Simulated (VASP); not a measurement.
# PdPtSe4 in VASP: single point with PBE

Aim: the single point of PdPtSe4 with PBE.

Program: VASP 6.6.1. These are calculated values, not measurements. Logs are shortened: lines on timing, memory, paths and dates and some standing lists are left out, and cuts for length are marked.

## (1) The cell of the first run

The cell holds a slab with vacuum, 6 atoms: a = 4.618 Å, b = 4.618 Å, c = 11.645 Å, α = 90.55°, β = 90.55°, γ = 104.99°.

## (2) Single point, PBE, collinear spin, ferromagnetic start

File INCAR:

```
PREC = Accurate
ENCUT = 500
EDIFF = 1E-6
ISMEAR = 0
SIGMA = 0.1
LREAL = F
LASPH = T
NELM = 200
ALGO = Normal
ISIF = 2
LWAVE = F
LCHARG = F
ISPIN = 2
MAGMOM = 1 1 0 0 0 0
LORBIT = 11
LMAXMIX = 4
GGA = PE
NBANDS = 35
GGA_COMPAT = F
```

File KPOINTS:

```
Automatic mesh
0
Gamma
  4 4 2
```

File POSCAR:

```
PdPtSe4
1.0
    2.8117822613     -3.6638109839      0.0000000000
    2.8117822613      3.6638109839      0.0000000000
   -0.1840844116      0.0000000000     11.6438446304
Pd Pt Se
1 1 4
Direct
    0.5000000000      0.5000000000      0.0000000000
    0.0000000000      0.0000000000      0.0000000000
    0.7469625846      0.2454367608      0.8560473712
    0.2454367608      0.7469625846      0.8560473712
    0.2530374154      0.7545632392      0.1439526288
    0.7545632392      0.2530374154      0.1439526288
```

Potentials or basis: VASP PAW PBE potentials, release 64 (Pd, Pt, Se).

Started as:

```sh
cat potpaw_PBE.64/Pd/POTCAR potpaw_PBE.64/Pt/POTCAR potpaw_PBE.64/Se/POTCAR > POTCAR
mpirun -np 1 vasp_std > vasp.out
```

OUTCAR:

```text
PREC = Accurate
   ENCUT = 500
   EDIFF = 1E-6
   ISMEAR = 0
   LREAL = F
   LASPH = T
   NELM = 200
   ISIF = 2
   ISPIN = 2
   LORBIT = 11
   GGA = PE

 ion  position               nearest neighbor table
   1  0.500  0.500  0.000-   3 2.49   4 2.49   5 2.49   6 2.49   2 2.81   2 2.81
   2  0.000  0.000  0.000-   3 2.48   4 2.48   5 2.48   6 2.48   1 2.81   1 2.81
   3  0.747  0.245  0.856-   2 2.48   1 2.49
   4  0.245  0.747  0.856-   2 2.48   1 2.49
   5  0.253  0.755  0.144-   2 2.48   1 2.49
   6  0.755  0.253  0.144-   2 2.48   1 2.49

  LATTYP: Found a base centered monoclinic cell.
 ALAT       =     5.6235645226
 B/A-ratio  =     1.3030208755
 C/A-ratio  =     2.0708039611
 COS(beta)  =    -0.0158076148

  Lattice vectors:

 A1 = (   2.8117822613,  -3.6638109839,   0.0000000000)
 A2 = (   2.8117822613,   3.6638109839,   0.0000000000)
 A3 = (  -0.1840844116,   0.0000000000,  11.6438446304)

Analysis of symmetry for initial positions (statically):
=====================================================================
 Subroutine PRICEL returns:
 Original cell was already a primitive cell.

 Routine SETGRP: Setting up the symmetry group for a
 base centered monoclinic supercell.

 Subroutine GETGRP returns: Found  4 space group operations
 (whereof  4 operations were pure point group operations)
 out of a pool of  4 trial point group operations.

The static configuration has the point symmetry C_2h.

Analysis of symmetry for dynamics (positions and initial velocities):
=====================================================================
 Subroutine PRICEL returns:
 Original cell was already a primitive cell.

 Routine SETGRP: Setting up the symmetry group for a
 base centered monoclinic supercell.

 Subroutine GETGRP returns: Found  4 space group operations
 (whereof  4 operations were pure point group operations)
 out of a pool of  4 trial point group operations.

The dynamic configuration has the point symmetry C_2h.

Analysis of structural, dynamic, and magnetic symmetry:
=====================================================================
 Subroutine PRICEL returns:
 Original cell was already a primitive cell.

 Routine SETGRP: Setting up the symmetry group for a
 base centered monoclinic supercell.

 Subroutine GETGRP returns: Found  4 space group operations
[... 132 lines left out ...]
 Gauss-broadening in eV      SIGMA  =   0.10
  energy-cutoff  :      500.00
  volume of cell :      239.91
 maximum number of plane-waves:      6144
 NGX is ok and might be reduce to    36
   NGX = 17   NGY = 17   NGZ = 43

 number of electron      44.0000005 magnetization       0.0015686

 number of electron      44.0000005 magnetization      -0.0003271

 Free energy of the ion-electron system (eV)
  ---------------------------------------------------
  ext. energy  EPLUGINS =         0.00000000
  ---------------------------------------------------
  free energy    TOTEN  =       -26.71728360 eV

  energy without entropy =      -26.69189729  energy(sigma->0) =      -26.70459045

 E-fermi :   0.1571     XC(G=0):  -6.3705

 val. band max:        0.1505593550   @ k =   0.2500   0.2500   0.0000
 cond. band min:       0.2486612989   @ k =   0.2500   0.2500   0.0000
 fundamental gap:      0.0981019440
 Fermi energy:         0.1570655571

 spin component 1

 k-point     1 :       0.0000    0.0000    0.0000
  band No.  band energies     occupation
      1     -14.1541      1.00000
      2     -13.3255      1.00000
      3     -11.2976      1.00000
      4     -11.2501      1.00000
      5      -5.6374      1.00000
      6      -5.5277      1.00000
[... 507 lines left out ...]
     33       8.1985      0.00000
     34       8.4615      0.00000
 Fermi energy:         0.1570655571

 spin component 2

 k-point     1 :       0.0000    0.0000    0.0000
  band No.  band energies     occupation
      1     -14.1542      1.00000
      2     -13.3255      1.00000
      3     -11.2977      1.00000
      4     -11.2501      1.00000
      5      -5.6374      1.00000
      6      -5.5278      1.00000
[... 507 lines left out ...]
     33       8.1984      0.00000
     34       8.4615      0.00000
 [bands above 34 left out]

------------------------ aborting loop because EDIFF is reached ----------------------------------------

  FORCE on cell =-STRESS in cart. coord.  units (eV):
  Direction    XX          YY          ZZ          XY          YZ          ZX
  --------------------------------------------------------------------------------------
  -------------------------------------------------------------------------------------
  Total        0.8293630     -0.3571481     -0.5981515      0.0000000      0.0000000      0.0278032
  in kB        5.5387798     -2.3851616     -3.9946673      0.0000000      0.0000000      0.1856799
  external PRESSURE =      -0.2803497 kB  Pullay stress =       0.0000000 kB

 VOLUME and BASIS-vectors are now :
 -----------------------------------------------------------------------------
  energy-cutoff  :      500.00
  volume of cell :      239.91
      direct lattice vectors                 reciprocal lattice vectors
     2.811782261 -3.663810984  0.000000000     0.177823158 -0.136469922  0.002811311
     2.811782261  3.663810984  0.000000000     0.177823158  0.136469922  0.002811311
    -0.184084412  0.000000000 11.643844630     0.000000000  0.000000000  0.085882286

 POSITION                                       TOTAL-FORCE (eV/Angst)
 -----------------------------------------------------------------------------------
      2.81178      0.00000      0.00000         0.000000     -0.000000      0.000000
      0.00000      0.00000      0.00000         0.000000     -0.000000      0.000000
      2.63283     -1.83750      9.96768        -0.004150     -0.026937      0.086503
      2.63283      1.83750      9.96768        -0.004150      0.026937      0.086503
      2.80665      1.83750      1.67616         0.004150      0.026937     -0.086503
      2.80665     -1.83750      1.67616         0.004150     -0.026937     -0.086503
 -----------------------------------------------------------------------------------
    total drift:                                0.000000      0.000000      0.000000

  FREE ENERGIE OF THE ION-ELECTRON SYSTEM (eV)
  ---------------------------------------------------
  free  energy   TOTEN  =       -26.7172836032 eV

  energy  without entropy=      -26.6918972926  energy(sigma->0) =      -26.70459045

 total charge

# of ion       s       p       d       tot
------------------------------------------
    1        0.487   0.560   8.434   9.481
    2        0.664   0.587   8.060   9.311
    3        1.493   2.196   0.052   3.741
    4        1.493   2.196   0.052   3.741
    5        1.493   2.196   0.052   3.741
    6        1.493   2.196   0.052   3.741
--------------------------------------------------
tot          7.124   9.930  16.704  33.757

 magnetization (x)

# of ion       s       p       d       tot
------------------------------------------
    1        0.000  -0.000   0.000  -0.000
    2       -0.000  -0.000  -0.000  -0.000
    3       -0.000  -0.000  -0.000  -0.000
    4       -0.000  -0.000  -0.000  -0.000
    5       -0.000  -0.000  -0.000  -0.000
    6       -0.000  -0.000  -0.000  -0.000
--------------------------------------------------
tot         -0.000  -0.000  -0.000  -0.000
```

stdout:

```text
POSCAR found type information on POSCAR PdPtSe
 POSCAR found :  3 types and       6 ions
 scaLAPACK will be used
 LDA part: xc-table for (Slater+PW92), standard interpolation
 POSCAR, INCAR and KPOINTS ok, starting setup
 FFT: planning ... GRIDC
 FFT: planning ... GRID_SOFT
 FFT: planning ... GRID
 WAVECAR not read
 entering main loop
```

It took 5.5 min on 1 thread of Intel Xeon Platinum 8375C at 2.90GHz (Ice Lake), shared host; peak memory 0.51 GiB.

What came out:

- Free energy: -26.7173 eV
- Largest force: 0.091 eV/Å
- Band gap on the k mesh: zero (filled and empty bands overlap)
- Net moment: 0.00 μB per cell
- Valence electrons inside the program's atomic spheres: Pd 9.48; Pt 9.31; Se 3.74

Forces on the atoms (eV/Å):
```
Pd   0.000  0.000  0.000
Pt   0.000  0.000  0.000
Se  -0.004 -0.027  0.087
Se  -0.004  0.027  0.087
Se   0.004  0.027 -0.087
Se   0.004 -0.027 -0.087
```

Levels at points of the mesh, in eV from the Fermi level:
Spin up:
| k point | band 18 | band 19 | band 20 | band 21 | band 22 | band 23 | band 24 | band 25 | band 26 | band 27 |
| --- | --- | --- | --- | --- | --- | --- | --- | --- | --- | --- |
| (0.00, 0.00, 0.00) | -1.77 | -1.63 | -1.62 | -1.39 | 1.15 | 1.76 | 2.45 | 2.89 | 3.11 | 3.34 |
| (0.50, 0.00, 0.00) | -1.38 | -1.28 | -0.92 | -0.44 | -0.39 | -0.17 | -0.15 | 0.95 | 1.57 | 5.14 |
| (0.50, 0.50, 0.00) | -1.80 | -1.39 | -0.03 | -0.03 | 1.27 | 1.38 | 3.17 | 3.36 | 3.39 | 3.69 |
| (0.00, 0.00, 0.50) | -1.77 | -1.63 | -1.62 | -1.39 | 1.16 | 1.76 | 2.45 | 2.89 | 3.11 | 3.58 |
| (0.50, 0.00, 0.50) | -1.38 | -1.28 | -0.92 | -0.44 | -0.40 | -0.17 | -0.15 | 0.94 | 1.56 | 5.14 |
| (0.50, 0.50, 0.50) | -1.80 | -1.39 | -0.03 | -0.03 | 1.27 | 1.37 | 3.17 | 3.38 | 3.40 | 3.69 |
Spin down:
| k point | band 20 | band 21 | band 22 | band 23 | band 24 | band 25 |
| --- | --- | --- | --- | --- | --- | --- |
| (0.00, 0.00, 0.00) | -1.62 | -1.39 | 1.15 | 1.76 | 2.45 | 2.89 |
| (0.50, 0.00, 0.00) | -0.92 | -0.44 | -0.39 | -0.17 | -0.15 | 0.95 |
| (0.50, 0.50, 0.00) | -0.03 | -0.03 | 1.27 | 1.38 | 3.17 | 3.36 |
| (0.00, 0.00, 0.50) | -1.62 | -1.39 | 1.16 | 1.76 | 2.45 | 2.89 |
| (0.50, 0.00, 0.50) | -0.92 | -0.44 | -0.40 | -0.17 | -0.15 | 0.94 |
| (0.50, 0.50, 0.50) | -0.03 | -0.03 | 1.27 | 1.37 | 3.17 | 3.38 |

Caveat: spin-orbit coupling is left out, which moves the levels of the heavy elements.
